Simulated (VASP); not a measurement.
# MgS (I4/mmm) in VASP: relaxation of the atoms with PBEsol

Aim: the relaxation of the atoms of MgS with PBEsol.

Everything below comes from runs of VASP 6.6.1. Logs are shortened: lines on timing, memory, paths and dates and some standing lists are left out, and cuts for length are marked.

## (1) The cell of the first run

The structure is tetragonal, space group I4/mmm (No. 139). The conventional cell has a = 3.701 Å, b = 3.701 Å, c = 5.151 Å, α = 90.00°, β = 90.00°, γ = 90.00°. Mg (site symmetry 4/mmm) has 6 S at 2.58 to 2.62 Å within 3.4 Å. Within 3.4 Å of S (site symmetry 4/mmm) lie 6 Mg at 2.58 to 2.62 Å.

## (2) Relaxation of the atoms, PBEsol (strained cell)

File INCAR:

```
SYSTEM = MgS
  PREC = Accurate
  ENCUT = 520
  EDIFF = 1E-7
  ISMEAR = 0
  SIGMA = 0.02
  LREAL = .False.
  LASPH = .True.
  NELM = 120
  ALGO = Normal
  ISIF = 2
  LWAVE = .False.
  LCHARG = .False.
  GGA = PS
  IBRION = 2
  NSW = 60
  EDIFFG = -0.002
  GGA_COMPAT = .False.
  NELMIN = 4
```

File KPOINTS:

```
Automatic mesh
0
Gamma
  6 6 6
  0 0 0
```

File POSCAR:

```
MgS
1.0
    0.0000000000      2.6171221403      2.5756627796
    2.6171221403      0.0000000000      2.5756627796
    2.6171221403      2.6171221403      0.0000000000
Mg S
1 1
Direct
    0.0000000000      0.0000000000      0.0000000000
    0.5000000000      0.5000000000      0.5000000000
```

Potentials or basis: VASP PAW PBE potentials, release 64 (Mg, S).

Command:

```
cat potpaw_PBE.64/Mg/POTCAR potpaw_PBE.64/S/POTCAR > POTCAR
mpirun -np 1 vasp_std > vasp.out
```

OUTCAR:

```text
SYSTEM = MgS
   PREC = Accurate
   ENCUT = 520
   EDIFF = 1E-7
   ISMEAR = 0
   LREAL = .False.
   LASPH = .True.
   NELM = 120
   ISIF = 2
   GGA = PS
   IBRION = 2
   NSW = 60
   EDIFFG = -0.002
   NELMIN = 4

 ion  position               nearest neighbor table
   1  0.000  0.000  0.000-   2 2.58   2 2.58   2 2.62   2 2.62   2 2.62   2 2.62
   2  0.500  0.500  0.500-   1 2.58   1 2.58   1 2.62   1 2.62   1 2.62   1 2.62

  LATTYP: Found a body centered tetragonal cell.
 ALAT       =     3.7011696252
 C/A-ratio  =     1.3918101792

  Lattice vectors:

 A1 = (   0.0000000000,  -2.6171221403,  -2.5756627796)
 A2 = (   0.0000000000,   2.6171221403,  -2.5756627796)
 A3 = (   2.6171221403,   0.0000000000,   2.5756627796)

Analysis of symmetry for initial positions (statically):
=====================================================================
 Subroutine PRICEL returns:
 Original cell was already a primitive cell.

 Routine SETGRP: Setting up the symmetry group for a
 body centered tetragonal supercell.

 Subroutine GETGRP returns: Found 16 space group operations
 (whereof 16 operations were pure point group operations)
 out of a pool of 16 trial point group operations.

The static configuration has the point symmetry D_4h.

Analysis of symmetry for dynamics (positions and initial velocities):
=====================================================================
 Subroutine PRICEL returns:
 Original cell was already a primitive cell.

 Routine SETGRP: Setting up the symmetry group for a
 body centered tetragonal supercell.

 Subroutine GETGRP returns: Found 16 space group operations
 (whereof 16 operations were pure point group operations)
 out of a pool of 16 trial point group operations.

The dynamic configuration has the point symmetry D_4h.

 Subroutine INISYM returns: Found 16 space group operations
 (whereof 16 operations are pure point group operations),
 and found     1 'primitive' translations

----------------------------------------------------------------------------------------

                                     Primitive cell

  volume of cell :      35.2831

  direct lattice vectors                    reciprocal lattice vectors
     0.000000000  2.617122140  2.575662780    -0.191049547  0.191049547  0.194124791
     2.617122140  0.000000000  2.575662780     0.191049547 -0.191049547  0.194124791
     2.617122140  2.617122140  0.000000000     0.191049547  0.191049547 -0.194124791

  length of vectors
     3.671970459  3.671970459  3.701169625     0.332692491  0.332692491  0.332692491

  position of ions in fractional coordinates (direct lattice)
     0.000000000  0.000000000  0.000000000
     0.500000000  0.500000000  0.500000000

  ion indices of the primitive-cell ions
   primitive index   ion index
                 1           1
                 2           2

----------------------------------------------------------------------------------------

 KPOINTS: Automatic mesh

Automatic generation of k-mesh.
 Grid dimensions read from file:
 generate k-points for:    6    6    6

 Generating k-lattice:

  Cartesian coordinates                     Fractional coordinates (reciprocal lattice)
    -0.031841591  0.031841591  0.032354132     0.166666667  0.000000000  0.000000000
     0.031841591 -0.031841591  0.032354132     0.000000000  0.166666667  0.000000000
     0.031841591  0.031841591 -0.032354132     0.000000000  0.000000000  0.166666667

  Length of vectors
     0.055448749  0.055448749  0.055448749

  Shift w.r.t. Gamma in fractional coordinates (k-lattice)
     0.000000000  0.000000000  0.000000000

 Subroutine IBZKPT returns following result:
 ===========================================

 Found     30 irreducible k-points:

 Following reciprocal coordinates:
            Coordinates               Weight
  0.000000  0.000000  0.000000      1.000000
  0.166667  0.000000  0.000000      8.000000
  0.333333 -0.000000  0.000000      8.000000
  0.500000  0.000000  0.000000      4.000000
  0.166667  0.166667  0.000000      2.000000
  0.333333  0.166667  0.000000      8.000000
[... 16 lines left out ...]
  0.333333  0.000000  0.333333      4.000000
  0.500000  0.000000  0.333333     16.000000
 [... further k-points ...]
   k-points           NKPTS =     30   k-points in BZ     NKDIM =     30   number of bands    NBANDS=      8
   number of dos      NEDOS =    301   number of ions     NIONS =      2
   total plane-waves  NPLWV =  21952
   dimension x,y,z NGX =    28 NGY =   28 NGZ =   28
   dimension x,y,z NGXF=    56 NGYF=   56 NGZF=   56
   ions per type =               1   1
   NGX,Y,Z   is equivalent  to a cutoff of  12.68, 12.68, 12.58 a.u.
   NGXF,Y,Z  is equivalent  to a cutoff of  25.35, 25.35, 25.15 a.u.
 SYSTEM =  MgS
   PREC   = accura    normal or accurate (medium, high low for compatibility)
   ISTART =      0    job   : 0-new  1-cont  2-samecut
   ICHARG =      2    charge: 1-file 2-atom 10-const
   ISPIN  =      1    spin polarized calculation?
   LNONCOLLINEAR =      F non collinear calculations
   LSORBIT =      F    spin-orbit coupling
   LASPH  =      T    aspherical Exc in radial PAW
   ENCUT  =  520.0 eV  38.22 Ry    6.18 a.u.   6.83  6.83  6.88*2*pi/ulx,y,z
   NELM   =    120;   NELMIN=  4; NELMDL= -5     # of ELM steps
   EDIFF  = 0.1E-06   stopping-criterion for ELM
   LREAL  =      F    real-space projection
   EDIFFG = -.2E-02   stopping-criterion for IOM
   NSW    =     60    number of steps for IOM
   IBRION =      2    ionic relax: 0-MD 1-quasi-New 2-CG
   NFREE  =      1    steps in history (QN), initial steepest desc. (CG)
   ISIF   =      2    stress and relaxation
   ISYM   =      2    0-nonsym 1-usesym 2-fastsym
   POTIM  = 0.5000    time-step for ionic-motion
   TEBEG  =    0.0;   TEEND  =   0.0 temperature during run
   PSTRESS=    0.0 pullay stress
   NELECT =       8.0000    total number of electrons
   NUPDOWN=      -1.0000    fix difference up-down
   EMIN   =  10.00;   EMAX   =-10.00  energy-range for DOS
   EFERMI =   0.00;   METHOD = LEGACY
   ISMEAR =     0;   SIGMA  =   0.02  broadening in eV -4-tet -1-fermi 0-gaus
   EFERMI_NEDOS =   21; number of points for ismear=-14 and -15
   IALGO  =     38    algorithm
   IMIX   =      4    mixing-type and parameters
     AMIX     =   0.40;   BMIX     =  1.00
     AMIX_MAG =   1.60;   BMIX_MAG =  1.00
  volume/ion in A,a.u.               =      17.64       119.05
  Fermi-wavevector in a.u.,A,eV,Ry     =   0.998273  1.886462 13.558862  0.996548
  Thomas-Fermi vector in A             =   2.130485
   LORBIT       =      0    0 simple, 1 ext, 2 COOP (PROOUT), +10 PAW based schemes
   GGA     = PS    functional components
   LHFCALC =     F    Hartree Fock is set to
   AEXX    =    0.0000 exact exchange contribution
   IVDW    =     0    specifies the selected vdW correction
   LEPSILON=     F    determine dielectric tensor
   LRPA    =     F    only Hartree local field effects (RPA)
 conjugate gradient relaxation of ions
 non-spin polarized calculation
 Gauss-broadening in eV      SIGMA  =   0.02
  energy-cutoff  :      520.00
  volume of cell :       35.28
 maximum number of plane-waves:       966
   NGX = 13   NGY = 13   NGZ = 13

 number of electron       8.0000000 magnetization

 Free energy of the ion-electron system (eV)
  ---------------------------------------------------
  ext. energy  EPLUGINS =         0.00000000
  ---------------------------------------------------
  free energy    TOTEN  =        -9.06798726 eV

  energy without entropy =       -9.06798726  energy(sigma->0) =       -9.06798726

 E-fermi :   3.7692     XC(G=0):  -9.8281

 val. band max:        3.6847333316   @ k =   0.0000   0.0000   0.0000
 cond. band min:       6.3075124348   @ k =   0.5000   0.5000   0.0000
 fundamental gap:      2.6227791032
 Fermi energy:         3.7691716474

 k-point     1 :       0.0000    0.0000    0.0000
  band No.  band energies     occupation
      1      -9.0122      2.00000
      2       3.6128      2.00000
      3       3.6847      2.00000
      4       3.6847      2.00000
      5       7.2389      0.00000
      6      11.4616      0.00000
      7      11.4616      0.00000
      8      11.6262      0.00000

 k-point     2 :       0.1667    0.0000    0.0000
  band No.  band energies     occupation
      1      -8.7462      2.00000
      2       2.0034      2.00000
      3       3.4803      2.00000
      4       3.4992      2.00000
      5       8.3443      0.00000
      6      11.2044      0.00000
      7      11.7046      0.00000
      8      11.8644      0.00000

 k-point     3 :       0.3333   -0.0000    0.0000
  band No.  band energies     occupation
      1      -8.1029      2.00000
      2      -0.2264      2.00000
      3       3.1806      2.00000
      4       3.2065      2.00000
      5       8.2959      0.00000
      6      10.8250      0.00000
      7      11.0118      0.00000
      8      12.9219      0.00000

 k-point     4 :       0.5000    0.0000    0.0000
  band No.  band energies     occupation
      1      -7.6906      2.00000
      2      -1.2250      2.00000
      3       3.0410      2.00000
      4       3.0860      2.00000
      5       8.0548      0.00000
      6      10.3981      0.00000
      7      10.5766      0.00000
      8      13.7084      0.00000

 k-point     5 :       0.1667    0.1667    0.0000
  band No.  band energies     occupation
      1      -8.6506      2.00000
      2       2.0600      2.00000
      3       3.1192      2.00000
      4       3.1192      2.00000
      5       8.8942      0.00000
      6      10.0753      0.00000
      7      11.6107      0.00000
      8      12.5997      0.00000

 k-point     6 :       0.3333    0.1667    0.0000
  band No.  band energies     occupation
      1      -8.1265      2.00000
      2       0.4243      2.00000
      3       2.6550      2.00000
      4       2.7439      2.00000
      5       8.8584      0.00000
      6      10.1319      0.00000
      7      11.0877      0.00000
      8      12.3417      0.00000

 k-point     7 :       0.5000    0.1667    0.0000
  band No.  band energies     occupation
      1      -7.6025      2.00000
      2      -0.8235      2.00000
      3       2.0759      2.00000
      4       2.6971      2.00000
      5       8.6087      0.00000
      6      10.0847      0.00000
      7      11.4123      0.00000
      8      12.9344      0.00000
[... 133 lines left out ...]
 k-point    20 :      -0.3333    0.3333    0.1667
  band No.  band energies     occupation
      1      -7.3787      2.00000
      2      -0.3132      2.00000
      3       0.8972      2.00000
      4       2.0697      2.00000
      5       8.8890      0.00000
      6      10.2087      0.00000
      7      12.1930      0.00000
      8      12.5166      0.00000

 k-point    21 :      -0.1667    0.3333    0.1667
  band No.  band energies     occupation
      1      -7.6733      2.00000
      2      -0.0303      2.00000
      3       1.4092      2.00000
      4       2.4212      2.00000
      5       8.8775      0.00000
      6      10.1635      0.00000
      7      10.7994      0.00000
      8      13.4032      0.00000

 k-point    22 :      -0.3333    0.5000    0.1667
  band No.  band energies     occupation
      1      -7.2566      2.00000
      2      -0.1391      2.00000
      3       1.0110      2.00000
      4       1.4215      2.00000
      5       7.9257      0.00000
      6       9.6946      0.00000
      7      12.7333      0.00000
      8      13.3654      0.00000

 k-point    23 :       0.3333    0.0000    0.3333
  band No.  band energies     occupation
      1      -7.8431      2.00000
      2       0.2189      2.00000
      3       2.2482      2.00000
      4       2.3766      2.00000
      5       7.4691      0.00000
      6       8.4802      0.00000
      7      13.2296      0.00000
      8      14.9029      0.00000

 k-point    24 :       0.5000    0.0000    0.3333
  band No.  band energies     occupation
      1      -7.4398      2.00000
      2      -0.3011      2.00000
      3       1.3032      2.00000
      4       2.2110      2.00000
      5       7.2961      0.00000
      6       9.2053      0.00000
      7      13.5235      0.00000
      8      13.9097      0.00000

 [... further k-points ...]

------------------------ aborting loop because EDIFF is reached ----------------------------------------

  FORCE on cell =-STRESS in cart. coord.  units (eV):
  Direction    XX          YY          ZZ          XY          YZ          ZX
  --------------------------------------------------------------------------------------
  -------------------------------------------------------------------------------------
  Total       -0.3882321     -0.3882321     -0.0175198      0.0000000     -0.0000000      0.0000000
  in kB      -17.6292990    -17.6292990     -0.7955611      0.0000000     -0.0000000      0.0000000
  external PRESSURE =     -12.0180530 kB  Pullay stress =       0.0000000 kB

 VOLUME and BASIS-vectors are now :
 -----------------------------------------------------------------------------
  energy-cutoff  :      520.00
  volume of cell :       35.28
      direct lattice vectors                 reciprocal lattice vectors
     0.000000000  2.617122140  2.575662780    -0.191049547  0.191049547  0.194124791
     2.617122140  0.000000000  2.575662780     0.191049547 -0.191049547  0.194124791
     2.617122140  2.617122140  0.000000000     0.191049547  0.191049547 -0.194124791

 POSITION                                       TOTAL-FORCE (eV/Angst)
 -----------------------------------------------------------------------------------
      0.00000      0.00000      0.00000         0.000000     -0.000000     -0.000000
      2.61712      2.61712      2.57566        -0.000000      0.000000      0.000000
 -----------------------------------------------------------------------------------
    total drift:                                0.000000      0.000000      0.000000

  FREE ENERGIE OF THE ION-ELECTRON SYSTEM (eV)
  ---------------------------------------------------
  free  energy   TOTEN  =        -9.0679872640 eV

  energy  without entropy=       -9.0679872640  energy(sigma->0) =       -9.06798726

 reached required accuracy - stopping structural energy minimisation
```

It took 7.3 s on 1 thread of Intel Xeon 8481C, shared host; peak memory 0.15 GiB.

Results:

* Free energy: -9.0680 eV
* Pressure after relaxing: -1.2 GPa
* Band gap on the k mesh: 2.62 eV (least direct gap 3.55 eV)

Final structure:
```
Mg S
1.0
     0.00000    2.61712    2.57566
     2.61712    0.00000    2.57566
     2.61712    2.61712    0.00000
Mg S
1 1
Direct
  0.00000 0.00000 0.00000
  0.50000 0.50000 0.50000
```

Levels at points of the mesh, in eV from the valence-band top:
```tsv
k point	band 1	band 2	band 3	band 4	band 5	band 6	band 7	band 8
(0.00, 0.00, 0.00)	-12.70	-0.07	0.00	0.00	3.55	7.78	7.78	7.94
(0.50, 0.00, 0.00)	-11.38	-4.91	-0.64	-0.60	4.37	6.71	6.89	10.02
(0.50, 0.50, 0.00)	-10.96	-4.26	-1.78	-1.78	2.62	4.18	11.94	12.82
(0.50, 0.00, 0.50)	-11.02	-4.28	-1.77	-1.64	2.70	4.24	11.77	12.77
```

Caveat: the cell differs from its parent crystal (strained cell); the PAW data sets were made with another functional, which shifts forces and pressure a little. A k mesh can miss the band edges.
